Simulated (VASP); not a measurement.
Here is a VASP 6.6.1 calculation.

File INCAR:

```
PREC     = Accurate       # precision mode
ENCUT    = 520            # plane-wave cutoff, eV
EDIFF    = 1E-6           # SCF threshold, eV
ISMEAR   = -1             # smearing method
SIGMA    = 0.02           # smearing width, eV
LREAL    = False          # projectors in reciprocal space
LASPH    = True           # aspherical terms in the spheres
NELM     = 100            # most SCF steps
ALGO     = Normal         # electronic algorithm
ISIF     = 2              # what is computed and relaxed
LWAVE    = False          # write WAVECAR
LCHARG   = False          # write CHGCAR
GGA      = PE             # functional
NBANDS   = 12             # bands
```

Contents of KPOINTS:

```
Automatic mesh
0
Gamma
  8 8 8
```

POSCAR

```
KH
1.0
    3.4148773062      0.0000000000      0.0000000000
    0.0000000000      3.4148773062      0.0000000000
    0.0000000000      0.0000000000      3.3644111391
K H
1 1
Direct
    0.0000000000      0.0000000000      0.0000000000
    0.5000000000      0.5000000000      0.5000000000
```

Potentials or basis: VASP PAW PBE potentials, release 64 (K_sv, H).

Launch:

```bash
$ cat potpaw_PBE.64/K_sv/POTCAR potpaw_PBE.64/H/POTCAR > POTCAR
$ mpirun -np 1 vasp_std > vasp.out
```

**Question.** Predict the band gap on the k mesh.

**Answer.** 2.19 eV (least direct gap 3.63 eV).

**Question.** What does it give for the pressure?

**Answer.** 0.2 GPa.

Stress tensor (GPa, compression positive):
```
-0.11  0.00  0.00
 0.00 -0.11  0.00
 0.00  0.00  0.79
```

Caveat: the cell differs from its parent crystal (biaxial xy strain +1.5%). A k mesh can miss the band edges.

The PBE single point behind this (2 atoms in its input) needed 16 s of wall time on one MPI rank of AMD EPYC 9R45 (Zen 5). The host was shared with other jobs, which can slow a run.
